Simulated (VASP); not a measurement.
Wanted: the native input for a VASP 6.6.1 run.

* Task: single point
* Functional: r2SCAN
* Potentials or basis: VASP PAW PBE potentials, release 64 (Ti_sv, O)
* Cutoff: 660 eV
* k mesh: 7 × 7 × 7
* Occupations: gaussian, width 0.05 eV
* Spin: collinear spin
* Starting moments: [1.26, 0.05] μB
* Dipole correction: no
* Further INCAR settings: ALGO = Normal; EDIFF = 1e-06; NBANDS = 20

The system is TiO.

```
CELL_PARAMETERS angstrom
0.00000 2.46929 2.46929
2.46929 0.00000 2.46929
2.46929 2.46929 0.00000
ATOMIC_POSITIONS crystal
Ti 0.00000 0.00000 0.00000
O 0.25000 0.25000 0.25000
```

One way to write it, as run:

POSCAR

```
TiO
1.0
    0.0000000000      2.4692916300      2.4692916300
    2.4692916300      0.0000000000      2.4692916300
    2.4692916300      2.4692916300      0.0000000000
Ti O
1 1
Direct
    0.0000000000      0.0000000000      0.0000000000
    0.2500000000      0.2500000000      0.2500000000
```

INCAR.step1

```
PREC = Accurate ; ENCUT = 660
ISMEAR = 0 ; SIGMA = 0.05
LREAL = False ; LASPH = True
NELM = 200 ; ISPIN = 2
MAGMOM = 1.26 0.05 ; LMAXMIX = 4
NBANDS = 20 ; GGA = PE
ALGO = Normal ; EDIFF = 1E-5
LWAVE = True ; LCHARG = False
GGA_COMPAT = False
```

INCAR.step2

```
PREC = Accurate ; ENCUT = 660
EDIFF = 1E-6 ; ISMEAR = 0
SIGMA = 0.05 ; LREAL = False
LASPH = True ; NELM = 200
ALGO = Normal ; ISIF = 2
LWAVE = False ; LCHARG = False
ISPIN = 2 ; MAGMOM = 1.26 0.05
LORBIT = 11 ; LMAXMIX = 4
METAGGA = R2SCAN ; LMIXTAU = True
NBANDS = 20 ; ISTART = 1
GGA_COMPAT = False
```

KPOINTS

```
regular mesh
0
Gamma
  7 7 7
```

Potentials or basis: VASP PAW PBE potentials, release 64 (Ti_sv, O).

The run is started by

```console
$ cat potpaw_PBE.64/Ti_sv/POTCAR potpaw_PBE.64/O/POTCAR > POTCAR
$ cp INCAR.step1 INCAR
$ mpirun -np 1 vasp_std > vasp.out
$ cp INCAR.step2 INCAR
$ mpirun -np 1 vasp_std > vasp.out
```

Results of the run:

```yaml
Pressure: -23.7 GPa
Net_moment: -0.57 μB per cell
Site_moments: Ti -0.52; O +0.03 μB
Valence_electrons_inside_the_program's_atomic_spheres: Ti 10.02; O 5.00
```

Caveat: the cell stands under tension; the PAW data sets were made with another functional, which shifts forces and pressure a little.

Wall time 5.1 min on 1 thread of Intel Xeon 8481C (shared host), peak memory 0.21 GiB.
